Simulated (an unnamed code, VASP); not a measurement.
## Two plane-wave programs on Na

```xyz
2
Lattice="0.0000 2.6812 2.6812 2.6812 0.0000 2.6812 2.6812 2.6812 0.0000" Properties=species:S:1:pos:R:3 pbc="T T T"
Na   -0.6703   -0.6703   -0.6703
Na    0.6703    0.6703    0.6703
```

Change from the starting cell: volume scaled by 0.4, PAW files.

Alike in both runs: task single point; functional LDA; k mesh 10 × 10 × 10; occupations fermi-dirac, width 0.08 eV; no spin polarisation.

|  | VASP | unnamed code |
| --- | --- | --- |
| version | VASP 6.6.1 | unnamed code |
| potentials or method | VASP PAW LDA potentials, release 64 (Na_pv) | PAW with the unnamed code's default frozen-core files, scalar-relativistic |
| plane-wave cutoff (eV) | 520 | 420 |
| valence electrons in the cell | 14 | 18 |

|  | VASP | unnamed code | unnamed code less VASP |
| --- | --- | --- | --- |
| pressure (GPa) | 16.4 | 16.4 | +0.03 |

LDA's correlation is that of Perdew and Zunger in VASP and of Perdew and Wang (1992) in the unnamed code. VASP's potentials hold 14 valence electrons a cell and the unnamed code's 18, so a difference there can come from the potentials and not from the codes.

Cost of the runs:

|  | VASP | unnamed code |
| --- | --- | --- |
| wall time | not given | 2.3 s |
| run on | 1 core | 1 thread |
| processor | Intel Xeon Platinum 8275CL (Skylake/Cascade Lake) | Arm Neoverse V1 |
| launch command | `mpirun -np 1 vasp_std > vasp.out` | `dft run input.yaml --threads 1 --pin off --max-ram 2048MiB --backend cpu --events-out ev --progress --plain --runs-dir out` |

Each time is that of a single run on a shared host, so it is rough. A time includes anything else that the run computed. The unnamed code was a development build. These times show the scale of the cost.
